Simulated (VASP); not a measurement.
A run of VASP 6.6.1 is set up as follows.

INCAR

```
SYSTEM = HgF3
ALGO = Normal
EDIFF = 1E-6
ENCUT = 520
GGA = CA
ISIF = 2
ISMEAR = 0
ISPIN = 2
LASPH = .True.
LCHARG = .False.
LORBIT = 11
LREAL = .False.
LWAVE = .False.
MAGMOM = 0 -0.24 -0.24 -0.57
NBANDS = 28
NELM = 150
PREC = Accurate
SIGMA = 0.1
```

The input KPOINTS:

```
k-points
0
Gamma
  12 12 12
  0 0 0
```

The input POSCAR:

```
HgF3
1.0
    0.0000000000      2.9847412407      2.9847412407
    2.9847412407      0.0000000000      2.9847412407
    2.9847412407      2.9847412407      0.0000000000
Hg F
1 3
Direct
    0.0000000000      0.0000000000      0.0000000000
    0.2500000000      0.2500000000      0.2500000000
    0.7500000000      0.7500000000      0.7500000000
    0.5000000000      0.5000000000      0.5000000000
```

Potentials or basis: VASP PAW LDA potentials, release 64 (Hg, F).

Run with:

```sh
$ cat potpaw_LDA.64/Hg/POTCAR potpaw_LDA.64/F/POTCAR > POTCAR
$ mpirun -np 1 vasp_std > vasp.out
```

Question: Predict the band gap on the k mesh.

Answer: Zero (filled and empty bands overlap).

Question: Predict the pressure.

Answer: -16.4 GPa.

Caveat: the cell differs from its parent crystal (strained); the cell stands under tension; spin-orbit coupling is left out, which moves the levels of the heavy elements.

Timing: the LDA single point behind this (4 atoms in its input) took 2.5 min on one MPI rank of Intel Xeon Platinum 8259CL (Skylake/Cascade Lake). The host was shared with other jobs, which can slow a run.
